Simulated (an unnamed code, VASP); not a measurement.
BiPb4: VASP beside the unnamed code

INCAR

```
  PREC = Accurate
  ENCUT = 520
  EDIFF = 1E-7
  ISMEAR = -1
  SIGMA = 0.08
  LREAL = False
  LASPH = True
  NELM = 80
  ALGO = Normal
  ISIF = 2
  LWAVE = False
  LCHARG = True
  LDIPOL = True
  IDIPOL = 3
  DIPOL = 0.5 0.5 0.500
  GGA = PE
  LELF = True
  LVHAR = True
  LVACPOTAV = True
  NBANDS = 44
```

File KPOINTS:

```
Automatic mesh
0
Gamma
  12 12 1
```

The input POSCAR:

```
BiPb4
1.0
    3.5630884189      0.0000000000      0.0000000000
   -1.7815442094      3.0857250867      0.0000000000
    0.0000000000      0.0000000000     27.6370000000
Bi Pb
1 4
Direct
    0.8333333333      0.1666666667      0.2958165965
    0.1666666667      0.8333333333      0.3943969012
    0.5000000000      0.5000000000      0.5000000014
    0.8333333333      0.1666666667      0.6056030995
    0.1666666667      0.8333333333      0.7041834014
```

Input for the unnamed code:

```yaml
crystal:
  lattice:
    - [3.5630884189, 0.0, 0.0]
    - [-1.7815442094, 3.0857250867, 0.0]
    - [0.0, 0.0, 27.637]
  atoms:
    - { symbol: Bi, position: [0.8333333333, 0.1666666667, 0.2958165965] }
    - { symbol: Pb, position: [0.1666666667, 0.8333333333, 0.3943969012] }
    - { symbol: Pb, position: [0.5, 0.5, 0.5000000014] }
    - { symbol: Pb, position: [0.8333333333, 0.1666666667, 0.6056030995] }
    - { symbol: Pb, position: [0.1666666667, 0.8333333333, 0.7041834014] }
kpoints:
  mp_grid: { grid: [12, 12, 1] }
scf:
  occupations: { method: fermi_dirac, width: 0.08 }
hamiltonian:
  xc: pbe
  pseudopotentials: { kind: all_electron, lapw: { basis_error: 0.001 } }
output:
  forces: true
  stress: true
  eigenvalues: true
efield:
  axis: 3
  amplitude: 0
  dipole_correction: true
```

Alike in both runs: task single point; functional PBE; k mesh 12 × 12 × 1; occupations fermi-dirac, width 0.08 eV; no spin polarisation.

```csv
,VASP,unnamed code
version,VASP 6.6.1,unnamed code
potentials or method,"VASP PAW PBE potentials, release 64 (Bi_d, Pb_d), cutoff 520 eV","all-electron LAPW, scalar-relativistic"
```

|  | VASP | unnamed code | unnamed code less VASP |
| --- | --- | --- | --- |
| rms of the force components (eV/Å) | 0.032 | 0.032 | +0.0002 |

Atom by atom the forces differ by 0.001 eV/Å (rms over components). The unnamed code ran all-electron here, and VASP with PAW potentials.

Neither program's run includes spin-orbit coupling.

How long it took:

- unnamed code: 117 s of wall time on 2 threads of an Arm Neoverse V1, started by `dft run input.yaml --threads 2 --pin off --max-ram 4096MiB --backend cpu --events-out ev --progress --plain --runs-dir out`.

Each time is that of a single run on a host shared with other jobs, which can slow it. A run may also have computed things that aren't shown. The unnamed code was a development build.
